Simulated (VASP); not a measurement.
SrAl3O2, 6 atoms in the cell. The structure is hexagonal, space group P6mm (No. 183). Conventional cell: a = 5.213 Å, b = 5.213 Å, c = 5.039 Å, α = 90.00°, β = 90.00°, γ = 120.00°. Sr (site symmetry 6mm) has 12 O at 3.41 to 4.57 Å and 12 Al at 3.45 to 3.81 Å within 4.6 Å. Within 2.5 Å of Al (site symmetry 2mm) lie 2 O at 1.91 Å. O (site symmetry 3m) has 3 Al at 1.91 Å within 2.5 Å. The cell was generated, and may not be a known phase.

- Program: VASP 6.6.1
- Task: single point
- Functional: PBE
- Potentials or basis: VASP PAW PBE potentials, release 64 (Sr_sv, Al, O)
- Cutoff: 520 eV
- k mesh: 12 × 12 × 8
- Occupations: gaussian, width 0.1 eV
- Spin: no spin polarisation
- Dipole correction: no
- Further INCAR settings: ALGO = Normal; EDIFF = 1e-06; NBANDS = 24

Potentials or basis: VASP PAW PBE potentials, release 64 (Sr_sv, Al, O).

Command:

```console
$ cat potpaw_PBE.64/Sr_sv/POTCAR potpaw_PBE.64/Al/POTCAR potpaw_PBE.64/O/POTCAR > POTCAR
$ mpirun -np 1 vasp_std > vasp.out
```

Hardware: 1 thread of Intel(R) Xeon(R) 6975P-C (Granite Rapids) (shared host).

Q: Estimate the wall time of this run.

A: Wall time 2.3 min on 1 thread of Intel(R) Xeon(R) 6975P-C (Granite Rapids), with other jobs on the host, peak memory 0.42 GiB. Counts: scf iterations 14, k points 95.
